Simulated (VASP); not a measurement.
# Sn in VASP: single point with PBEsol

Aim: the single point of Sn with PBEsol.

Everything below comes from runs of VASP 6.6.1. Logs are shortened: lines on timing, memory, paths and dates and some standing lists are left out, and cuts for length are marked.

**1. The cell of the first run**

The typed cell holds 1 atom: a = 3.280 Å, b = 3.280 Å, c = 3.280 Å, α = 115.42°, β = 115.41°, γ = 98.15°.

**2. Single point, PBEsol**

The input, INCAR:

```
SYSTEM = Sn
PREC     = Accurate       ! precision mode
ENCUT    = 500            ! plane-wave cutoff, eV
EDIFF    = 1E-6           ! SCF threshold, eV
ISMEAR   = 0              ! smearing method
SIGMA    = 0.1            ! smearing width, eV
LREAL    = .FALSE.        ! projectors in reciprocal space
LASPH    = .TRUE.         ! aspherical terms in the spheres
NELM     = 120            ! most SCF steps
ALGO     = Normal         ! electronic algorithm
ISIF     = 2              ! what is computed and relaxed
LWAVE    = .FALSE.        ! write WAVECAR
LCHARG   = .TRUE.         ! write CHGCAR
GGA      = PS             ! functional
LELF     = .TRUE.         ! ELF
LVHAR    = .TRUE.       
NBANDS   = 13             ! bands
GGA_COMPAT= .FALSE.
```

The input, KPOINTS:

```
Automatic mesh
0
G
  16 16 16
  0 0 0
```

The input, POSCAR:

```
Sn
1.0
   -1.7523499791      1.7526760885      2.1487908580
    1.7523499791     -1.7526760885      2.1487908580
    1.7523499791      1.7526760885     -2.1487908580
Sn
1
Direct
    0.0000000000      0.0000000000      0.0000000000
```

Potentials or basis: VASP PAW PBE potentials, release 64 (Sn_d).

Run with:

```sh
$ cat potpaw_PBE.64/Sn_d/POTCAR > POTCAR
$ mpirun -np 1 vasp_std > vasp.out
```

OUTCAR:

```text
SYSTEM = Sn
   PREC = Accurate
   ENCUT = 500
   EDIFF = 1E-6
   ISMEAR = 0
   LREAL = .FALSE.
   LASPH = .TRUE.
   NELM = 120
   ISIF = 2
   GGA = PS

 ion  position               nearest neighbor table
   1  0.000  0.000  0.000-

  LATTYP: Found a body centered orthorhombic cell.
 ALAT       =     3.5046999582
 B/A-ratio  =     1.0001860983
 C/A-ratio  =     1.2262338480

  Lattice vectors:

 A1 = (  -1.7523499791,   1.7526760885,   2.1487908580)
 A2 = (   1.7523499791,  -1.7526760885,   2.1487908580)
 A3 = (   1.7523499791,   1.7526760885,  -2.1487908580)

Analysis of symmetry for initial positions (statically):
=====================================================================
 Subroutine PRICEL returns:
 Original cell was already a primitive cell.

 Routine SETGRP: Setting up the symmetry group for a
 body centered orthorhombic supercell.

 Subroutine GETGRP returns: Found  8 space group operations
 (whereof  8 operations were pure point group operations)
 out of a pool of  8 trial point group operations.

The static configuration has the point symmetry D_2h.

Analysis of symmetry for dynamics (positions and initial velocities):
=====================================================================
 Subroutine PRICEL returns:
 Original cell was already a primitive cell.

 Routine SETGRP: Setting up the symmetry group for a
 body centered orthorhombic supercell.

 Subroutine GETGRP returns: Found  8 space group operations
 (whereof  8 operations were pure point group operations)
 out of a pool of  8 trial point group operations.

The dynamic configuration has the point symmetry D_2h.

 Subroutine INISYM returns: Found  8 space group operations
 (whereof  8 operations are pure point group operations),
 and found     1 'primitive' translations

----------------------------------------------------------------------------------------

                                     Primitive cell

  volume of cell :      26.3983

  direct lattice vectors                    reciprocal lattice vectors
    -1.752349979  1.752676088  2.148790858     0.000000000  0.285278040  0.232689002
     1.752349979 -1.752676088  2.148790858     0.285331130  0.000000000  0.232689002
     1.752349979  1.752676088 -2.148790858     0.285331130  0.285278040  0.000000000

  length of vectors
     3.280229576  3.280229576  3.280229576     0.368140913  0.368182055  0.403481616

  position of ions in fractional coordinates (direct lattice)
[... 85 lines left out ...]
   POTIM  = 0.5000    time-step for ionic-motion
   TEBEG  =    0.0;   TEEND  =   0.0 temperature during run
   PSTRESS=    0.0 pullay stress
   NELECT =      14.0000    total number of electrons
   NUPDOWN=      -1.0000    fix difference up-down
   EMIN   =  10.00;   EMAX   =-10.00  energy-range for DOS
   EFERMI =   0.00;   METHOD = LEGACY
   ISMEAR =     0;   SIGMA  =   0.10  broadening in eV -4-tet -1-fermi 0-gaus
   EFERMI_NEDOS =   21; number of points for ismear=-14 and -15
   IALGO  =     38    algorithm
   IMIX   =      4    mixing-type and parameters
     AMIX     =   0.40;   BMIX     =  1.00
     AMIX_MAG =   1.60;   BMIX_MAG =  1.00
  volume/ion in A,a.u.               =      26.40       178.14
  Fermi-wavevector in a.u.,A,eV,Ry     =   1.325130  2.504133 23.891431  1.755971
  Thomas-Fermi vector in A             =   2.454614
   LORBIT       =      0    0 simple, 1 ext, 2 COOP (PROOUT), +10 PAW based schemes
   GGA     = PS    functional components
   LHFCALC =     F    Hartree Fock is set to
   AEXX    =    0.0000 exact exchange contribution
   IVDW    =     0    specifies the selected vdW correction
   LEPSILON=     F    determine dielectric tensor
   LRPA    =     F    only Hartree local field effects (RPA)
 non-spin polarized calculation
 Gauss-broadening in eV      SIGMA  =   0.10
  energy-cutoff  :      500.00
  volume of cell :       26.40
 maximum number of plane-waves:       691
   NGX = 11   NGY = 11   NGZ = 11

 number of electron      14.0000012 magnetization

 Free energy of the ion-electron system (eV)
  ---------------------------------------------------
  ext. energy  EPLUGINS =         0.00000000
  ---------------------------------------------------
  free energy    TOTEN  =        -4.23856378 eV

  energy without entropy =       -4.23615521  energy(sigma->0) =       -4.23735950

 E-fermi :   8.2907     XC(G=0): -10.6403

 val. band max:        8.2834639488   @ k =   0.5000   0.5000   0.1875
 cond. band min:       8.2956450290   @ k =   0.5000   0.3125   0.0000
 fundamental gap:      0.0121810802
 Fermi energy:         8.2906806806

 k-point     1 :       0.0000    0.0000    0.0000
  band No.  band energies     occupation
      1     -13.1606      2.00000
      2     -13.1605      2.00000
      3     -13.1028      2.00000
      4     -13.0741      2.00000
      5     -13.0044      2.00000
      6      -3.0312      2.00000
      7      16.1292      0.00000
      8      16.4217      0.00000
      9      16.4251      0.00000
     10      19.2279      0.00000
     11      20.3885      0.00000
     12      20.3930      0.00000
     13      20.9538      0.00000
[... 354 lines left out ...]
  band No.  band energies     occupation
      1     -13.1633      2.00000
      2     -13.1414      2.00000
      3     -13.0995      2.00000
      4     -13.0677      2.00000
      5     -13.0069      2.00000
      6      -2.7476      2.00000
      7      14.2597      0.00000
      8      15.4309      0.00000
      9      15.8356      0.00000
     10      18.3477      0.00000
     11      19.8052      0.00000
     12      21.0852      0.00000
     13      21.6198      0.00000

 [... further k-points ...]

------------------------ aborting loop because EDIFF is reached ----------------------------------------

  FORCE on cell =-STRESS in cart. coord.  units (eV):
  Direction    XX          YY          ZZ          XY          YZ          ZX
  --------------------------------------------------------------------------------------
  -------------------------------------------------------------------------------------
  Total       -0.0050764     -0.0067486     -0.0060562     -0.0000000      0.0000000      0.0000000
  in kB       -0.3080978     -0.4095882     -0.3675650     -0.0000000      0.0000000      0.0000000
  external PRESSURE =      -0.3617504 kB  Pullay stress =       0.0000000 kB

 VOLUME and BASIS-vectors are now :
 -----------------------------------------------------------------------------
  energy-cutoff  :      500.00
  volume of cell :       26.40
      direct lattice vectors                 reciprocal lattice vectors
    -1.752349979  1.752676088  2.148790858     0.000000000  0.285278040  0.232689002
     1.752349979 -1.752676088  2.148790858     0.285331130  0.000000000  0.232689002
     1.752349979  1.752676088 -2.148790858     0.285331130  0.285278040  0.000000000

 POSITION                                       TOTAL-FORCE (eV/Angst)
 -----------------------------------------------------------------------------------
      0.00000      0.00000      0.00000         0.000000      0.000000      0.000000
 -----------------------------------------------------------------------------------
    total drift:                                0.000000      0.000000      0.000000

  FREE ENERGIE OF THE ION-ELECTRON SYSTEM (eV)
  ---------------------------------------------------
  free  energy   TOTEN  =        -4.2385637812 eV

  energy  without entropy=       -4.2361552102  energy(sigma->0) =       -4.23735950
```

OSZICAR:

```text
N       E                     dE             d eps       ncg     rms          rms(c)
DAV:   1     0.788042481309E+02    0.78804E+02   -0.70093E+03 16774   0.159E+03
DAV:   2     0.117090671642E+01   -0.77633E+02   -0.75128E+02 17236   0.335E+02
DAV:   3    -0.414943368054E+01   -0.53203E+01   -0.52996E+01 19078   0.716E+01
DAV:   4    -0.425631105819E+01   -0.10688E+00   -0.10685E+00 19504   0.109E+01
DAV:   5    -0.425991893925E+01   -0.36079E-02   -0.36078E-02 20814   0.193E+00    0.141E+00
DAV:   6    -0.424381078947E+01    0.16108E-01   -0.16506E-02 20951   0.232E+00    0.758E-01
DAV:   7    -0.423886803490E+01    0.49428E-02   -0.91133E-03 20581   0.162E+00    0.119E-01
DAV:   8    -0.423856337957E+01    0.30466E-03   -0.71510E-04 19829   0.465E-01    0.195E-02
DAV:   9    -0.423856349247E+01   -0.11291E-06   -0.13634E-05 22595   0.461E-02    0.113E-02
DAV:  10    -0.423856378117E+01   -0.28870E-06   -0.77870E-07 13678   0.977E-03
   1 F= -.42385638E+01 E0= -.42373595E+01  d E =-.240857E-02
```

stdout:

```text
POSCAR found type information on POSCAR Sn
 POSCAR found :  1 types and       1 ions
 scaLAPACK will be used
 -----------------------------------------------------------------------------
|                                                                             |
|                                                                             |
|     You enforced a specific xc type in the INCAR file but a different       |
|     I HOPE YOU KNOW WHAT YOU ARE DOING!                                     |
|                                                                             |
 -----------------------------------------------------------------------------

 LDA part: xc-table for (Slater+PW92), standard interpolation
 POSCAR, INCAR and KPOINTS ok, starting setup
 FFT: planning ... GRIDC
 FFT: planning ... GRID_SOFT
 FFT: planning ... GRID
 WAVECAR not read
 entering main loop
```

It took 2.2 min on 1 thread of Intel Xeon 8481C, shared host; peak memory 0.29 GiB.

What came out:

```
Free energy            : -4.2386 eV
Pressure               : 0.0 GPa
Band gap on the k mesh : zero (bands 7 and 8 overlap by 10.16 eV)
```

Caveat: the PAW data sets were made with another functional, which shifts forces and pressure a little; spin-orbit coupling is left out, which moves the levels of the heavy elements.
